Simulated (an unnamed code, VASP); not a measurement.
**ZnMo2 in VASP and in the unnamed code**

```
CELL_PARAMETERS angstrom
-1.65255 1.65255 4.21538
1.65255 -1.65255 4.21538
1.65255 1.65255 -4.21538
ATOMIC_POSITIONS crystal
Zn 0.00000 0.00000 0.00000
Mo 0.67200 0.67200 0.00000
Mo 0.32800 0.32800 0.00000
```

Alike in both runs: functional PBE; k mesh 20 × 20 × 20; occupations gaussian, width 0.1 eV; no spin polarisation.

The unnamed code relaxed the structure, and its values are those at the end. VASP's run is a single point on that final structure, the one shown.

|  | VASP | unnamed code |
| --- | --- | --- |
| version | VASP 6.6.1 | unnamed code |
| potentials or method | VASP PAW PBE potentials, release 64 (Zn, Mo_sv) | scalar-relativistic, plane waves, PAW |
| plane-wave cutoff (eV) | 500 | 420 |
| valence electrons in the cell | 40 | 40 |

```tsv
	VASP	unnamed code	unnamed code less VASP
gap on the k mesh at the Fermi level (eV)	none	none	-
pressure (GPa)	0.6	0.0	-0.60
```

A gap of «none» marks a metal or a gap that the smearing closes.

How long it took:

- unnamed code: 176 s of wall time on 1 thread of an Intel Xeon Platinum 8488C (Sapphire Rapids), started by `dft run input.yaml --threads 1 --pin off --max-ram 2560MiB --backend cpu --events-out ev --progress --plain --runs-dir out`.

Each run was timed once on a shared host, so it is rough. The unnamed code's time covers its whole relaxation, of 5 steps. The unnamed code was a development build.
